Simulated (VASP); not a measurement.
A run of VASP 6.6.1 is set up as follows.

INCAR

```
SYSTEM = V
PREC = Accurate
ENCUT = 600
EDIFF = 1E-7
ISMEAR = -1
SIGMA = 0.08
LREAL = .False.
LASPH = .True.
NELM = 80
ALGO = Normal
ISIF = 4
LWAVE = .False.
LCHARG = .False.
GGA = PE
IBRION = 2
NSW = 50
EDIFFG = -0.005
```

The input KPOINTS:

```
Automatic mesh
0
Gamma
  8 8 12
  0 0 0
```

Contents of POSCAR:

```
V
1.0
    4.0629918132      0.0000000000      0.0000000000
   -2.0314959066      3.5186541256      0.0000000000
    0.0000000000      0.0000000000      2.1806359002
V
3
Direct
    0.0000000000      0.0000000000      0.0000000000
    0.3333333333      0.6666666667      0.5000000000
    0.6666666667      0.3333333333      0.5000000000
```

Potentials or basis: VASP PAW PBE potentials, release 64 (V_sv).

The run is started by

```bash
$ cat potpaw_PBE.64/V_sv/POTCAR > POTCAR
$ mpirun -np 1 vasp_std > vasp.out
```

Q: Predict the band gap on the k mesh.

A: Zero (an odd number of electrons rules out a gap without spin polarisation).

The path:
| step | energy change (eV) | largest force (eV/Å) | pressure (GPa) | volume (Å³) |
| --- | --- | --- | --- | --- |
| 1 | 0.0000 | 0.0000 | 81.75 | 31.17 |
| 2 | -0.0039 | 0.0000 | 81.44 | 31.17 |
| 3 | -0.0049 | 0.0000 | 81.51 | 31.17 |

The PBE cell relaxation behind this (3 atoms in its input) took 58 s of wall time on one MPI rank of Intel Xeon 6975P-C (Granite Rapids). The host was shared, so the time is rough.
